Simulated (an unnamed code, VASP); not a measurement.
## W: VASP beside the unnamed code

```
CELL_PARAMETERS angstrom
-1.84408 1.63543 1.63543
1.63543 -1.84408 1.63543
1.63543 1.63543 -1.84408
ATOMIC_POSITIONS crystal
W 0.00000 0.00000 0.00000
```

Alike in both runs: task single point; functional LDA; k mesh 22 × 22 × 22; occupations gaussian, width 0.15 eV; no spin polarisation.

|  | VASP | unnamed code |
| --- | --- | --- |
| version | VASP 6.6.1 | unnamed code |
| potentials or method | VASP PAW LDA potentials, release 64 (W_sv) | scalar-relativistic, plane waves, PAW |
| plane-wave cutoff (eV) | 520 | 420 |
| valence electrons in the cell | 14 | 14 |

The unnamed code gave:

- gap on the k mesh at the Fermi level (eV): none
- pressure (GPa): -20.1
- traceless stress, the component that is largest in VASP (GPa): 21.53

Question: Estimate VASP's values.

Answer: gap on the k mesh at the Fermi level (eV): none; pressure (GPa): -18.5; traceless stress, the component that is largest in VASP (GPa): 22.11.

The unnamed code warns that its potentials were made for another functional, while VASP's fit it. LDA's correlation is that of Perdew and Zunger in VASP and of Perdew and Wang (1992) in the unnamed code. A gap of «none» marks a metal or a gap that the smearing closes.

Neither program's run includes spin-orbit coupling.

Cost of the runs:

|  | VASP | unnamed code |
| --- | --- | --- |
| wall time | not given | 12 s |
| run on | 1 core | 1 thread |
| processor | Intel Xeon 6975P-C | Arm Neoverse V1 |
| launch command | `mpirun -np 1 vasp_std > vasp.out` | `dft run input.yaml --threads 1 --pin off --max-ram 2048MiB --backend cpu --events-out ev --progress --plain --runs-dir out` |

Each run was timed once on a shared host, so it is rough. A run may also have computed things that aren't shown. The unnamed code was a development build.
